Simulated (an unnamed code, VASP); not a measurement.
One calculation of ZrS, two programs

```
Zr S
1.0
     0.00000    2.52000    2.83500
     2.52000    0.00000    2.83500
     2.52000    2.52000    0.00000
Zr S
1 1
Direct
  0.00000 0.00000 0.00000
  0.50000 0.50000 0.50000
```

Change from the starting cell: strain -0.040 along x and y, +0.080 along z, atoms carried along.

Alike in both runs: task single point; functional r2SCAN; k mesh 16 × 16 × 16; occupations gaussian, width 0.15 eV; no spin polarisation.

|  | VASP | unnamed code |
| --- | --- | --- |
| version | VASP 6.6.1 | unnamed code |
| potentials or method | VASP PAW PBE potentials, release 64 (Zr_sv, S) | scalar-relativistic, plane waves, PAW |
| plane-wave cutoff (eV) | 550 | 500 |
| valence electrons in the cell | 18 | 18 |

```csv
,VASP,unnamed code,unnamed code less VASP
gap on the k mesh at the Fermi level (eV),none,none,-
pressure (GPa),3.2,3.2,0.00
"traceless stress, the component that is largest in VASP (GPa)",-16.61,-16.60,+0.014
```

VASP's potentials were made for PBE, not for r2SCAN. A gap of «none» marks a metal or a gap that the smearing closes.

How long it took:

- unnamed code: 13 s of wall time on 1 thread of an Intel Xeon 6975P-C (Granite Rapids), started by `dft run input.yaml --threads 1 --pin off --max-ram 2560MiB --backend cpu --events-out ev --progress --plain --runs-dir out`.

Each run was timed once on a host shared with other jobs, which can slow it. A time includes anything else that the run computed. The unnamed code was a development build. These times show the scale of the cost.
